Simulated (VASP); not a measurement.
Write the native input for VASP 6.6.1 that does the following.

```
Task                   : relaxation of cell and atoms
Functional             : PBE
Potentials or basis    : VASP PAW PBE potentials, release 64 (H, Pt)
Cutoff                 : 500 eV
k mesh                 : 16 × 16 × 16
Occupations            : gaussian, width 0.1 eV
Spin                   : no spin polarisation
Dipole correction      : no
Further INCAR settings : ALGO = Normal; EDIFF = 1e-07; IBRION = 2; EDIFFG = -0.01; NSW = 100; ISIF = 3
```

The structure of H3Pt lies in POSCAR:

```
H3Pt
1.0
    0.0000000000      2.3732234415      2.3732234415
    2.3732234415      0.0000000000      2.3732234415
    2.3732234415      2.3732234415      0.0000000000
H Pt
3 1
Direct
    0.5000000000      0.5000000000      0.5000000000
    0.2500000000      0.2500000000      0.2500000000
    0.7500000000      0.7500000000      0.7500000000
    0.0000000000      0.0000000000      0.0000000000
```

The input as run:

INCAR

```
PREC = Accurate
ENCUT = 500
EDIFF = 1E-7
ISMEAR = 0
SIGMA = 0.1
LREAL = False
LASPH = True
NELM = 120
ALGO = Normal
ISIF = 3
LWAVE = False
LCHARG = False
GGA = PE
IBRION = 2
NSW = 100
EDIFFG = -0.01
GGA_COMPAT = False
NELMIN = 4
```

KPOINTS

```
Automatic mesh
0
Gamma
  16 16 16
```

Potentials or basis: VASP PAW PBE potentials, release 64 (H, Pt).

Command:

```bash
$ cat potpaw_PBE.64/H/POTCAR potpaw_PBE.64/Pt/POTCAR > POTCAR
$ mpirun -np 1 vasp_std > vasp.out
```

It gave:

```json
{
  "Relaxed volume": "6.64 Å³/atom",
  "Relaxed cell": "a = 3.349 Å, b = 3.349 Å, c = 3.349 Å, α = 60.00°, β = 60.00°, γ = 60.00°",
  "Space group after relaxing (to 0.1 Å)": "Fm-3m (No. 225)",
  "Energy gained by relaxing": "0.1 meV/atom",
  "Ionic steps": "2",
  "Pressure after relaxing": "-0.1 GPa",
  "Band gap on the k mesh": "zero (an odd number of electrons rules out a gap without spin polarisation)"
}
```

Caveat: spin-orbit coupling is left out, which moves the levels of the heavy elements; an odd number of electrons without spin polarisation forces a metal; a magnetic or distorted state may lie lower.

Run time: 33 s on 1 thread of Intel(R) Xeon(R) Processor (Emerald Rapids), on a shared host, peak memory 0.18 GiB.
